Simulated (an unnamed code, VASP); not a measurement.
# Two plane-wave programs on TaSi3

INCAR

```
  PREC = Accurate
  ENCUT = 500
  EDIFF = 1E-6
  ISMEAR = 0
  SIGMA = 0.1
  LREAL = False
  LASPH = True
  NELM = 120
  ALGO = Normal
  ISIF = 2
  LWAVE = False
  LCHARG = False
  GGA = PE
  NBANDS = 20
  GGA_COMPAT = False
```

KPOINTS

```
regular mesh
0
Gamma
  6 6 6
```

POSCAR

```
TaSi3
1.0
    0.0000000000      3.2724198790      3.2724198790
    3.2724198790      0.0000000000      3.2724198790
    3.2724198790      3.2724198790      0.0000000000
Ta Si
1 3
Direct
    0.0000000000      0.0000000000      0.0000000000
    0.5000000000      0.5000000000      0.5000000000
    0.2500000000      0.2500000000      0.2500000000
    0.7500000000      0.7500000000      0.7500000000
```

Input for the unnamed code:

```yaml
crystal:
  lattice:
    - [0.0, 3.272419879, 3.272419879]
    - [3.272419879, 0.0, 3.272419879]
    - [3.272419879, 3.272419879, 0.0]
  atoms:
    - { symbol: Ta, position: [0.0, 0.0, 0.0] }
    - { symbol: Si, position: [0.5, 0.5, 0.5] }
    - { symbol: Si, position: [0.25, 0.25, 0.25] }
    - { symbol: Si, position: [0.75, 0.75, 0.75] }
basis:
  ecutwfc: 420
kpoints:
  mp_grid: { grid: [6, 6, 6] }
hamiltonian:
  xc: pbe
scf:
  occupations: { method: gaussian, width: 0.1 }
  lower_state_search: "off"
output:
  forces: true
  stress: true
  eigenvalues: true
```

Alike in both runs: task single point; functional PBE; k mesh 6 × 6 × 6; occupations gaussian, width 0.1 eV; no spin polarisation.

|  | VASP | unnamed code |
| --- | --- | --- |
| version | VASP 6.6.1 | unnamed code |
| potentials or method | VASP PAW PBE potentials, release 64 (Ta_pv, Si), cutoff 500 eV | scalar-relativistic, plane waves, PAW |
| valence electrons in the cell | 23 | 25 |

```tsv
	VASP	unnamed code	unnamed code less VASP
gap on the k mesh at the Fermi level (eV)	none	none	-
pressure (GPa)	-12.2	-12.2	0.00
```

A gap of «none» marks a metal or a gap that the smearing closes. VASP's potentials hold 23 valence electrons a cell and the unnamed code's 25, so a difference there can come from the potentials and not from the codes.

Spin-orbit coupling is off throughout.

Run times:

- unnamed code: 1.4 s of wall time on 1 thread of an Arm Neoverse V1, started by `dft run input.yaml --threads 1 --pin off --max-ram 2560MiB --backend cpu --events-out ev --progress --plain --runs-dir out`.

Each run was timed once on a host shared with other jobs, which can slow it. A time includes anything else that the run computed. The unnamed code was a development build.
